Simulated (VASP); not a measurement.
Here is a VASP 6.6.1 calculation.

The input INCAR:

```
ALGO = Fast
EDIFF = 1E-6
ENCUT = 520
GGA = PS
ISIF = 2
ISMEAR = 0
LASPH = True
LCHARG = False
LREAL = False
LWAVE = False
NBANDS = 24
NELM = 100
PREC = Accurate
SIGMA = 0.1
```

Contents of KPOINTS:

```
k-points
0
Gamma
  10 10 14
```

The input POSCAR:

```
Fe3Co
1.0
    4.0235794450      0.0000000000      0.0000000000
    0.0000000000      4.0235794450      0.0000000000
    0.0000000000      0.0000000000      2.8277051700
Fe Co
3 1
Direct
    0.5000000000      0.5000000000      0.0000000000
    0.5000000000      0.0000000000      0.5000000000
    0.0000000000      0.5000000000      0.5000000000
    0.0000000000      0.0000000000      0.0000000000
```

Potentials or basis: VASP PAW PBE potentials, release 64 (Fe, Co).

Launch:

```bash
$ cat potpaw_PBE.64/Fe/POTCAR potpaw_PBE.64/Co/POTCAR > POTCAR
$ mpirun -np 1 vasp_std > vasp.out
```

Q: Estimate the pressure.

A: -27.4 GPa.

Stress tensor (GPa, compression positive):
```
-27.38   0.00   0.00
  0.00 -27.38   0.00
  0.00   0.00 -27.55
```

Caveat: the PAW data sets were made with another functional, which shifts forces and pressure a little; the run has no spin polarisation. Spin polarisation is off, so any magnetic state and its effect on volume and gap are missing.

Timing: the PBEsol single point behind this (4 atoms in its input) took 94 s of wall time on one MPI rank of Intel Xeon 6975P-C (Granite Rapids). The host was shared with other jobs, which can slow a run.
